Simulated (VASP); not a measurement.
A run of VASP 6.6.1 is set up as follows.

INCAR

```
SYSTEM = CoSi
ALGO = Normal
EDIFF = 1E-7
ENCUT = 520
GGA = PS
ISIF = 2
ISMEAR = 0
LASPH = .True.
LCHARG = .False.
LREAL = .False.
LWAVE = .False.
NBANDS = 36
NELM = 80
PREC = Accurate
SIGMA = 0.15
```

Contents of KPOINTS:

```
k-points
0
Gamma
  10 10 10
  0 0 0
```

The input POSCAR:

```
CoSi
1.0
    4.3858255181      0.0000000000      0.0000000000
    0.0000000000      4.3858255181      0.0000000000
    0.0000000000      0.0000000000      4.3858255181
Co Si
4 4
Direct
    0.1258986696      0.1258986696      0.1258986696
    0.3470638472      0.8606081625      0.6643520457
    0.6643520457      0.3470638472      0.8606081625
    0.8606081625      0.6643520457      0.3470638472
    0.8368002657      0.8368002657      0.8368002657
    0.6528136077      0.1627081555      0.3520368976
    0.3520368976      0.6528136077      0.1627081555
    0.1627081555      0.3520368976      0.6528136077
```

Potentials or basis: VASP PAW PBE potentials, release 64 (Co, Si).

Run with:

```bash
$ cat potpaw_PBE.64/Co/POTCAR potpaw_PBE.64/Si/POTCAR > POTCAR
$ mpirun -np 1 vasp_std > vasp.out
```

**Question.** What does it give for the largest force?

**Answer.** 2.337 eV/Å.

**Question.** What does it give for the pressure?

**Answer.** 2.0 GPa.

**Question.** What does it give for the band gap on the k mesh?

**Answer.** Zero (bands 26 and 27 overlap by 0.17 eV).

Forces in eV/Å, atoms in the order of the input:
```
Co   1.349  1.349  1.349
Co   0.510 -0.431 -1.241
Co  -1.241  0.510 -0.431
Co  -0.431 -1.241  0.510
Si   0.080  0.080  0.080
Si   0.169 -0.201 -0.234
Si  -0.234  0.169 -0.201
Si  -0.201 -0.234  0.169
```

Caveat: the cell differs from its parent crystal (atoms displaced along a vibrational mode); the PAW data sets were made with another functional, which shifts forces and pressure a little. Spin polarisation is off, so any magnetic state and its effect on volume and gap are missing.

Time and hardware: the PBEsol single point behind this (8 atoms in its input) took 5 min on one MPI rank of Intel Xeon 6975P-C (Granite Rapids). The host was shared with other jobs, which can slow a run.
